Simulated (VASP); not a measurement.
# SnTeSe in VASP: a series of runs, part 2 of 2

VASP 6.6.1.

### 4 Single point, PBE+D3(BJ)

INCAR

```
SYSTEM = SnTeSe
PREC     = Accurate       ! precision mode
ENCUT    = 400            ! plane-wave cutoff, eV
EDIFF    = 1E-6           ! SCF threshold, eV
ISMEAR   = -1             ! smearing method
SIGMA    = 0.02           ! smearing width, eV
LREAL    = .False.        ! projectors in reciprocal space
LASPH    = .True.         ! aspherical terms in the spheres
NELM     = 120            ! most SCF steps
ALGO     = Normal         ! electronic algorithm
ISIF     = 2              ! what is computed and relaxed
LWAVE    = .False.        ! write WAVECAR
LCHARG   = .False.        ! write CHGCAR
LDIPOL   = .True.       
IDIPOL   = 3            
DIPOL    = 0.5 0.5 0.283
GGA      = PE             ! functional
IVDW     = 12             ! dispersion correction
NBANDS   = 20             ! bands
GGA_COMPAT= .False.      
NELMDL   = -8
```

KPOINTS

```
regular mesh
0
Gamma
  6 6 1
  0 0 0
```

POSCAR

```
SnTeSe
1.0
    3.8601256034      0.0000000000      0.0000000000
   -1.9300628017      3.3429668344      0.0000000000
    0.0000000000      0.0000000000     31.8412825252
Sn Se Te
1 1 1
Direct
    0.3333333333      0.6666666667      0.2866978994
    0.6666666667      0.3333333333      0.3384561653
    0.6666666667      0.3333333333      0.2228017292
```

Potentials or basis: VASP PAW PBE potentials, release 64 (Sn_d, Se, Te).

Command:

```console
> cat potpaw_PBE.64/Sn_d/POTCAR potpaw_PBE.64/Se/POTCAR potpaw_PBE.64/Te/POTCAR > POTCAR
> mpirun -np 1 vasp_std > vasp.out
```

OUTCAR:

```text
SYSTEM = SnTeSe
   PREC = Accurate
   ENCUT = 400
   EDIFF = 1E-6
   ISMEAR = -1
   LREAL = .False.
   LASPH = .True.
   NELM = 120
   ISIF = 2
   GGA = PE
   IVDW = 12
   NELMDL = -8
 IVDW          = 12

 ion  position               nearest neighbor table
   1  0.333  0.667  0.287-   2 2.77   2 2.77   2 2.77   3 3.02   3 3.02   3 3.02
   2  0.667  0.333  0.338-   1 2.77   1 2.77   1 2.77
   3  0.667  0.333  0.223-   1 3.02   1 3.02   1 3.02

  LATTYP: Found a hexagonal cell.
 ALAT       =     3.8601256034
 C/A-ratio  =     8.2487685108

  Lattice vectors:

 A1 = (   3.8601256034,   0.0000000000,   0.0000000000)
 A2 = (  -1.9300628017,   3.3429668344,   0.0000000000)
 A3 = (   0.0000000000,   0.0000000000,  31.8412825252)

Analysis of symmetry for initial positions (statically):
=====================================================================
 Subroutine PRICEL returns:
 Original cell was already a primitive cell.

 Routine SETGRP: Setting up the symmetry group for a
 hexagonal supercell.

 Subroutine GETGRP returns: Found  6 space group operations
 (whereof  6 operations were pure point group operations)
 out of a pool of 24 trial point group operations.

The static configuration has the point symmetry C_3v.

Analysis of symmetry for dynamics (positions and initial velocities):
=====================================================================
 Subroutine PRICEL returns:
 Original cell was already a primitive cell.

 Routine SETGRP: Setting up the symmetry group for a
 hexagonal supercell.

 Subroutine GETGRP returns: Found  6 space group operations
 (whereof  6 operations were pure point group operations)
 out of a pool of 24 trial point group operations.

The dynamic configuration has the point symmetry C_3v.

 Subroutine INISYM returns: Found  6 space group operations
 (whereof  6 operations are pure point group operations),
 and found     1 'primitive' translations

[... 100 lines left out ...]
  Fermi-wavevector in a.u.,A,eV,Ry     =   0.652366  1.232793  5.790385  0.425581
  Thomas-Fermi vector in A             =   1.722263
   LORBIT       =      0    0 simple, 1 ext, 2 COOP (PROOUT), +10 PAW based schemes
   GGA     = PE    functional components
   LHFCALC =     F    Hartree Fock is set to
   AEXX    =    0.0000 exact exchange contribution
   IVDW    =    12    specifies the selected vdW correction
   LEPSILON=     F    determine dielectric tensor
   LRPA    =     F    only Hartree local field effects (RPA)
 non-spin polarized calculation
  energy-cutoff  :      400.00
  volume of cell :      410.89
 maximum number of plane-waves:      7519
 NGX is ok and might be reduce to    28
   NGX = 13   NGY = 13   NGZ =103

 dipolmoment           0.000000      0.000000     -0.038592 electrons x Angstroem

 number of electron      25.9999990 magnetization

 dipolmoment           0.000000      0.000000      0.026650 electrons x Angstroem

 Free energy of the ion-electron system (eV)
  ---------------------------------------------------
  ext. energy  EPLUGINS =         0.00000000
  ---------------------------------------------------
  free energy    TOTEN  =       -10.34951114 eV

  energy without entropy =      -10.33612181  energy(sigma->0) =      -10.34281648

 E-fermi :  -2.8301     XC(G=0):  -2.3743

 val. band max:       -3.3110860306   @ k =   0.3333  -0.0000   0.0000
 cond. band min:      -2.8171561497   @ k =   0.3333  -0.0000   0.0000
 fundamental gap:      0.4939298809
 Fermi energy:        -2.8300796492

 k-point     1 :       0.0000    0.0000    0.0000
  band No.  band energies     occupation
      1     -24.7177      2.00000
      2     -24.7177      2.00000
      3     -24.6558      2.00000
      4     -24.6548      2.00000
      5     -24.6548      2.00000
      6     -16.5676      2.00000
[... 150 lines left out ...]
     19       4.7253      0.00000
     20       4.9183      0.00000

------------------------ aborting loop because EDIFF is reached ----------------------------------------

 vacuum level on the upper side and lower side of the slab       (xc-potential included)         0.176        -0.191

 Edisp (eV)   -0.82389

 E8    (eV) :    -0.3948

  FORCE on cell =-STRESS in cart. coord.  units (eV):
  Direction    XX          YY          ZZ          XY          YZ          ZX
  --------------------------------------------------------------------------------------
  -------------------------------------------------------------------------------------
  Total      -0.44521    -0.44521     1.19321     0.00000     0.00000     0.00000
  in kB      -1.73602    -1.73602     4.65268     0.00000     0.00000     0.00000
  external pressure =        0.39 kB  Pullay stress =        0.00 kB

 VOLUME and BASIS-vectors are now :
 -----------------------------------------------------------------------------
  energy-cutoff  :      400.00
  volume of cell :      410.89
      direct lattice vectors                 reciprocal lattice vectors
     3.860125603  0.000000000  0.000000000     0.259058928  0.149567742  0.000000000
    -1.930062802  3.342966834  0.000000000     0.000000000  0.299135483  0.000000000
     0.000000000  0.000000000 31.841282525     0.000000000  0.000000000  0.031405770

 POSITION                                       TOTAL-FORCE (eV/Angst)
 -----------------------------------------------------------------------------------
     -0.00000      2.22864      9.12883        -0.000000      0.000000      0.216604
      1.93006      1.11432     10.77688         0.000000     -0.000000      0.211782
      1.93006      1.11432      7.09429        -0.000000     -0.000000     -0.428386
 -----------------------------------------------------------------------------------
    total drift:                                0.000000     -0.000000     -0.000390

  FREE ENERGIE OF THE ION-ELECTRON SYSTEM (eV)
  ---------------------------------------------------
  free  energy   TOTEN  =       -11.1734024144 eV

  energy  without entropy=      -11.1600130912  energy(sigma->0) =      -11.16670775

 vacuum level on the upper side and lower side of the slab         2.445         2.072
```

OSZICAR:

```text
N       E                     dE             d eps       ncg     rms          rms(c)
DAV:   1     0.156918619260E+03    0.15692E+03   -0.90151E+03   336   0.771E+02
DAV:   2     0.552562702639E+01   -0.15139E+03   -0.14871E+03   380   0.198E+02
DAV:   3    -0.100166641305E+02   -0.15542E+02   -0.15477E+02   340   0.731E+01
[... 18 lines left out ...]
DAV:  22    -0.103494931601E+02   -0.22772E-04   -0.29787E-06   244   0.921E-03    0.622E-03
DAV:  23    -0.103495023215E+02   -0.91615E-05   -0.42178E-07   296   0.289E-03    0.358E-03
DAV:  24    -0.103495091960E+02   -0.68745E-05   -0.41059E-07   248   0.278E-03    0.180E-03
DAV:  25    -0.103495103595E+02   -0.11634E-05   -0.61427E-08   292   0.109E-03    0.273E-03
DAV:  26    -0.103495111373E+02   -0.77788E-06   -0.11274E-08   224   0.663E-04
   1 F= -.11173402E+02 E0= -.11166708E+02  d E =-.133893E-01
```

Run time: 98 s. Hardware: 1 thread of Intel Xeon 8481C, shared host; peak memory 0.43 GiB.

Results:

| Property | Result |
| --- | --- |
| Free energy | -11.1734 eV |
| Largest force | 0.428 eV/Å |
| Band gap on the k mesh | zero (bands 13 and 14 overlap by 1.03 eV) |
| Dispersion energy per atom | -0.275 eV |

Forces on the atoms (eV/Å):
```
Sn   0.000  0.000  0.217
Se   0.000  0.000  0.212
Te   0.000  0.000 -0.428
```

Caveat: spin-orbit coupling is left out, which moves the levels of the heavy elements.

### 5 The runs side by side

```csv
level,smearing,gap on the mesh (eV),largest force (eV/Å)
PBE,gaussian 0.2 eV,none,0.49
PBE,fermi-dirac 0.02 eV,none,0.52
PBE+D3(BJ),fermi-dirac 0.02 eV,none,0.43
```

Alike in all rows: task single point; potentials or basis VASP PAW PBE potentials, release 64 (Sn_d, Se, Te); no spin polarisation; cell as given; k mesh 6 × 6 × 1; cutoff (eV) 400.

Caveats: spin-orbit coupling is left out, which moves the levels of the heavy elements.

Total energies depend on the potentials used, so only differences within one code and one set of settings carry meaning.

The gap in the log of VASP goes by the Fermi energy; the results here count the filled bands.